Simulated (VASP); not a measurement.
Write the native input for VASP 6.6.1 that does the following.

| Property | Result |
| --- | --- |
| Task | single point |
| Functional | PBE |
| Potentials or basis | VASP PAW PBE potentials, release 64 (Al, Ga_d, N) |
| Cutoff | 520 eV |
| k mesh | 3 × 3 × 4 |
| Occupations | gaussian, width 0.1 eV |
| Spin | no spin polarisation |
| Dipole correction | no |
| Further INCAR settings | ALGO = Normal; EDIFF = 1e-06; NBANDS = 46 |

The structure of Al2GaN3 lies in POSCAR:

```
Al2GaN3
1.0
    5.8340092000      0.0000000000      0.0000000000
   -2.9170046000      5.0524001700      0.0000000000
    0.0000000000      0.0000000000      5.4718453500
Al Ga N
4 2 6
Direct
    0.6666666700      0.0000000000      0.0000000000
    0.3333333300      0.3333333300      0.0000000000
    0.0000000000      0.6666666700      0.0000000000
    0.0000000000      0.0000000000      0.5000000000
    0.6666666700      0.3333333300      0.5000000000
    0.3333333300      0.6666666700      0.5000000000
    0.6666666700      0.0000000000      0.3750000000
    0.3333333300      0.3333333300      0.3750000000
    0.0000000000      0.6666666700      0.3750000000
    0.0000000000      0.0000000000      0.8750000000
    0.6666666700      0.3333333300      0.8750000000
    0.3333333300      0.6666666700      0.8750000000
```

These files were run (other wordings do the same):

INCAR

```
PREC = Accurate ; ENCUT = 520
EDIFF = 1E-6 ; ISMEAR = 0
SIGMA = 0.1 ; LREAL = False
LASPH = True ; NELM = 60
ALGO = Normal ; ISIF = 2
LWAVE = False ; LCHARG = True
GGA = PE ; LELF = True
LVHAR = True ; NBANDS = 46
```

KPOINTS

```
regular mesh
0
Gamma
  3 3 4
```

Potentials or basis: VASP PAW PBE potentials, release 64 (Al, Ga_d, N).

Command:

```bash
$ cat potpaw_PBE.64/Al/POTCAR potpaw_PBE.64/Ga_d/POTCAR potpaw_PBE.64/N/POTCAR > POTCAR
$ mpirun -np 1 vasp_std > vasp.out
```

Results of the run:

The pressure is -24.5 GPa and the largest force is 0.898 eV/Å. The band gap on the k mesh is 1.72 eV.

Caveat: the cell stands under tension.

Wall time 57 s on 1 thread of Intel(R) Xeon(R) 6975P-C (Granite Rapids), on a shared host, peak memory 0.32 GiB.
